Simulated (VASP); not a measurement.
Wanted: the native input for a VASP 6.6.1 run.

| Property | Result |
| --- | --- |
| Task | single point |
| Functional | PBE |
| Potentials or basis | VASP PAW PBE potentials, release 64 (Ga_d, P, As) |
| Cutoff | 520 eV |
| k mesh | 4 × 4 × 2 |
| Occupations | gaussian, width 0.1 eV |
| Spin | no spin polarisation |
| Dipole correction | no |
| Further INCAR settings | ALGO = Normal; EDIFF = 1e-06; NBANDS = 46 |

The structure of Ga4As3P lies in POSCAR:

```
Ga4As3P
1.0
    4.0412758553     -0.0002269528     -0.0002474849
   -0.0002223728      4.0418229988     -0.0001347064
   -0.0001253970      0.0013317936     11.2479959198
Ga P As
4 1 3
Direct
    0.5000277447      0.9999968091      0.6181622181
    0.0000081773      0.5000057648      0.8726162756
    0.5000365413      1.0000417842      0.1273846914
    0.9999685807      0.4999740097      0.3818559364
    0.0000029940     -0.0000194496      0.4999981960
    0.0000214278     -0.0000124841     -0.0000069288
    0.4999441169      0.5000151230      0.2545764465
    0.4999904171      0.4999984430      0.7454131647
```

These files were run (other wordings do the same):

INCAR

```
SYSTEM = Ga4As3P
ALGO = Normal ; EDIFF = 1E-6
ENCUT = 520 ; GGA = PE
ISIF = 2 ; ISMEAR = 0
LASPH = .TRUE. ; LCHARG = .FALSE.
LREAL = .FALSE. ; LWAVE = .FALSE.
NBANDS = 46 ; NELM = 80
PREC = Accurate ; SIGMA = 0.1
```

KPOINTS

```
k-points
0
G
  4 4 2
  0 0 0
```

Potentials or basis: VASP PAW PBE potentials, release 64 (Ga_d, P, As).

Launch:

```console
$ cat potpaw_PBE.64/Ga_d/POTCAR potpaw_PBE.64/P/POTCAR potpaw_PBE.64/As/POTCAR > POTCAR
$ mpirun -np 1 vasp_std > vasp.out
```

Results of the run:

```yaml
Pressure: 0.2 GPa
Largest_force: 0.012 eV/Å
Band_gap_on_the_k_mesh: 0.44 eV
```

Caveat: semilocal functionals underestimate gaps, and a narrow one can read as zero.

Wall time 76 s on 1 thread of Intel(R) Xeon(R) 6975P-C (Granite Rapids) (shared host), peak memory 0.34 GiB.
